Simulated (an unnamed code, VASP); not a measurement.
## MgHgO2: VASP beside the unnamed code

The input POSCAR:

```
MgHgO2
1.0
    3.3878496027      0.0000000000      0.0000000000
    0.0000000000      3.3878496027      0.0000000000
    0.0000000000      0.0000000000      5.0394973623
Mg O Hg
1 2 1
Direct
    0.0000000000      0.0000000000      0.0000000000
    0.0000000000      0.5000000000      0.2023172468
    0.5000000000      0.0000000000      0.7976827532
    0.5000000000      0.5000000000      0.5000000000
```

Contents of INCAR.step1:

```
PREC = Accurate
ENCUT = 520
ISMEAR = -1
SIGMA = 0.02
LREAL = F
LASPH = T
NELM = 80
NBANDS = 21
GGA = PE
ALGO = Normal
EDIFF = 1E-4
LWAVE = T
LCHARG = F
```

The input INCAR.step2:

```
PREC = Accurate
ENCUT = 520
EDIFF = 1E-7
ISMEAR = -1
SIGMA = 0.02
LREAL = F
LASPH = T
NELM = 80
ALGO = Normal
ISIF = 2
LWAVE = F
LCHARG = T
METAGGA = R2SCAN
LMIXTAU = T
LELF = T
LVHAR = T
NBANDS = 21
ISTART = 1
```

KPOINTS

```
regular mesh
0
Gamma
  8 8 6
```

Input for the unnamed code:

```yaml
crystal:
  lattice:
    - [3.3878496027, 0.0, 0.0]
    - [0.0, 3.3878496027, 0.0]
    - [0.0, 0.0, 5.0394973623]
  atoms:
    - { symbol: Mg, position: [0.0, 0.0, 0.0] }
    - { symbol: O, position: [0.0, 0.5, 0.2023172468] }
    - { symbol: Hg, position: [0.5, 0.5, 0.5] }
    - { symbol: O, position: [0.5, 0.0, 0.7976827532] }
kpoints:
  mp_grid: { grid: [8, 8, 6] }
  band_path:
    path:
      - [0.0, 0.0, 0.0]
      - [0.0, 0.5, 0.0]
      - [0.5, 0.5, 0.0]
      - [0.0, 0.0, 0.5]
      - [0.0, 0.5, 0.5]
      - [0.5, 0.5, 0.5]
    npoints: 1
hamiltonian:
  xc: r2scan
scf:
  occupations: { method: fermi_dirac, width: 0.02 }
  n_extra_bands: 5
output:
  forces: true
  stress: true
  eigenvalues: true
```

Alike in both runs: task single point; functional r2SCAN; k mesh 8 × 8 × 6; occupations fermi-dirac, width 0.02 eV; no spin polarisation.

```csv
,VASP,unnamed code
version,VASP 6.6.1,unnamed code
potentials or method,"VASP PAW PBE potentials, release 64 (Mg, O, Hg)","plane waves, PAW"
plane-wave cutoff (eV),520,500
valence electrons in the cell,26,42
```

VASP gave:

| Property | Result |
| --- | --- |
| pressure (GPa) | 0.6 |
| rms of the force components (eV/Å) | 0.059 |

Question: Which values does the unnamed code return?

Answer: Pressure (GPa): 0.0; rms of the force components (eV/Å): 0.001.

VASP's potentials were made for PBE, not for r2SCAN. VASP's potentials hold 26 valence electrons a cell and the unnamed code's 42, so a difference there can come from the potentials and not from the codes.

Neither program's run includes spin-orbit coupling.

How long it took:

|  | VASP | unnamed code |
| --- | --- | --- |
| wall time | not given | 13 s |
| run on | 1 core | 2 threads |
| processor | Intel Xeon Platinum 8259CL (Skylake/Cascade Lake) | Arm Neoverse V1 |
| launch command | `mpirun -np 1 vasp_std > vasp.out` | `dft run input.yaml --threads 2 --pin off --max-ram 2764MiB --backend cpu --events-out ev --progress --plain --runs-dir out` |

Each run was timed once on a shared host, so it is rough. A time includes anything else that the run computed. The unnamed code was a development build. These times show the scale of the cost.
